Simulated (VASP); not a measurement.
A run of VASP 6.6.1 is set up as follows.

File INCAR:

```
ALGO     = Normal         # electronic algorithm
DIPOL    = 0.5 0.5 0.291
EDIFF    = 1E-6           # SCF threshold, eV
ENCUT    = 520            # plane-wave cutoff, eV
GGA      = PE             # functional
IDIPOL   = 3            
ISIF     = 2              # what is computed and relaxed
ISMEAR   = -1             # smearing method
LASPH    = T              # aspherical terms in the spheres
LCHARG   = F              # write CHGCAR
LDIPOL   = T            
LREAL    = F              # projectors in reciprocal space
LWAVE    = F              # write WAVECAR
NBANDS   = 15             # bands
NELM     = 60             # most SCF steps
PREC     = Accurate       # precision mode
SIGMA    = 0.02           # smearing width, eV
```

File KPOINTS:

```
k-points
0
Gamma
  12 12 1
```

POSCAR

```
MgI2
1.0
    4.0860463750      0.0000000000      0.0000000000
   -2.0430231875      3.5386199618      0.0000000000
    0.0000000000      0.0000000000     30.9076676032
Mg I
1 2
Direct
    0.3333333333      0.6666666667      0.2911898793
    0.6666666667      0.3333333333      0.3507496087
    0.6666666667      0.3333333333      0.2316301499
```

Potentials or basis: VASP PAW PBE potentials, release 64 (Mg, I).

The run is started by

```console
$ cat potpaw_PBE.64/Mg/POTCAR potpaw_PBE.64/I/POTCAR > POTCAR
$ mpirun -np 1 vasp_std > vasp.out
```

**Question.** Predict the largest force.

**Answer.** 0.056 eV/Å.

**Question.** Estimate the band gap on the k mesh.

**Answer.** 2.97 eV (least direct gap 3.05 eV).

Forces on the atoms (eV/Å):
```
Mg   0.000  0.000  0.000
I    0.000  0.000  0.056
I    0.000  0.000 -0.056
```

Caveat: spin-orbit coupling is left out, which moves the levels of the heavy elements.

The PBE single point behind this (3 atoms in its input) took 2.5 min of wall time on one MPI rank of virtual AMD Turin. The host was shared with other jobs, which can slow a run.
